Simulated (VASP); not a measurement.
TePt, 2 atoms in the cell. The typed cell holds 2 atoms: a = 4.063 Å, b = 4.063 Å, c = 4.063 Å, α = 60.00°, β = 60.00°, γ = 60.00°. 

- Program: VASP 6.6.1
- Task: single point
- Functional: PBEsol
- Potentials or basis: VASP PAW PBE potentials, release 64 (Te, Pt)
- Cutoff: 500 eV
- k mesh: 7 × 7 × 7
- Occupations: methfessel-paxton, width 0.1 eV
- Spin: no spin polarisation
- Dipole correction: no
- Further INCAR settings: ALGO = Normal; EDIFF = 1e-06; NBANDS = 15

Potentials or basis: VASP PAW PBE potentials, release 64 (Te, Pt).

Run with:

```sh
$ cat potpaw_PBE.64/Te/POTCAR potpaw_PBE.64/Pt/POTCAR > POTCAR
$ mpirun -np 1 vasp_std > vasp.out
```

Hardware: 1 thread of Intel Xeon 8259CL (shared host).

Estimate the wall time of this run.

Run time: 3.1 min on 1 thread of Intel Xeon 8259CL, with other jobs on the host, peak memory 0.27 GiB. Counts: scf iterations 12, k points 172.
